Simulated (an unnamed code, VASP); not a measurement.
## Two plane-wave programs on BiW

POSCAR

```
BiW
1.0
    0.0000000000      2.9162260000      2.9162260000
    2.9162260000      0.0000000000      2.9162260000
    2.9162260000      2.9162260000      0.0000000000
W Bi
1 1
Direct
    0.0000000000      0.0000000000      0.0000000000
    0.5000000000      0.5000000000      0.5000000000
```

File INCAR.step1:

```
SYSTEM = BiW
ALGO = Normal
EDIFF = 1E-5
ENCUT = 550
GGA = PE
GGA_COMPAT = .False.
ISMEAR = -1
LASPH = .True.
LCHARG = .False.
LREAL = .False.
LWAVE = .True.
NBANDS = 22
NELM = 120
PREC = Accurate
SIGMA = 0.1
```

File INCAR.step2:

```
SYSTEM = BiW
ALGO = Normal
EDIFF = 1E-6
ENCUT = 550
GGA_COMPAT = .False.
ISIF = 2
ISMEAR = -1
ISTART = 1
LASPH = .True.
LCHARG = .False.
LMIXTAU = .True.
LREAL = .False.
LWAVE = .False.
METAGGA = R2SCAN
NBANDS = 22
NELM = 120
PREC = Accurate
SIGMA = 0.1
```

The input KPOINTS:

```
k-points
0
Gamma
  10 10 10
  0 0 0
```

Input for the unnamed code:

```yaml
crystal:
  lattice:
    - [0.0, 2.916226, 2.916226]
    - [2.916226, 0.0, 2.916226]
    - [2.916226, 2.916226, 0.0]
  atoms:
    - { symbol: W, position: [0.0, 0.0, 0.0] }
    - { symbol: Bi, position: [0.5, 0.5, 0.5] }
  symmetry: { tolerance: 0.0003 }
kpoints:
  mp_grid: { grid: [10, 10, 10], shift: [0, 0, 0] }
  band_path:
    path:
      - [0.0, 0.0, 0.0]
      - [0.5, 0.0, 0.5]
      - [0.625, 0.25, 0.625]
      - [0.375, 0.375, 0.75]
      - [0.0, 0.0, 0.0]
      - [0.5, 0.5, 0.5]
      - [0.5, 0.25, 0.75]
      - [0.5, 0.0, 0.5]
    npoints: 8
magnetization:
  spin_polarized: false
scf:
  occupations: { method: fermi_dirac }
  lower_state_search: "off"
  max_iter: 200
hamiltonian:
  pseudopotentials: { kind: paw }
  xc: r2scan
basis:
  ecutwfc: 500
  fft_grid_basis: typed
output:
  forces: true
  stress: true
  eigenvalues: true
  bader: true
  populations: true
  elf: true
  write_potential: true
  volumetric_format: npy
  dos:
    e_range: [-12, 8]
    de: 0.05
    projected: { site_lists: { Bi: [Bi], W: [W] } }
checkpoint:
  read: saved_state
```

Alike in both runs: task single point; functional r2SCAN; k mesh 10 × 10 × 10; no spin polarisation.

```csv
,VASP,unnamed code
version,VASP 6.6.1,unnamed code
potentials or method,"VASP PAW PBE potentials, release 64 (W_sv, Bi_d)",PAW plane waves
plane-wave cutoff (eV),550,500
occupations,"fermi-dirac, width 0.1 eV",fermi-dirac
valence electrons in the cell,29,29
```

|  | VASP | unnamed code | unnamed code less VASP |
| --- | --- | --- | --- |
| pressure (GPa) | -7.4 | -7.6 | -0.23 |

VASP's potentials were made for PBE, not for r2SCAN.

Neither program's run includes spin-orbit coupling.
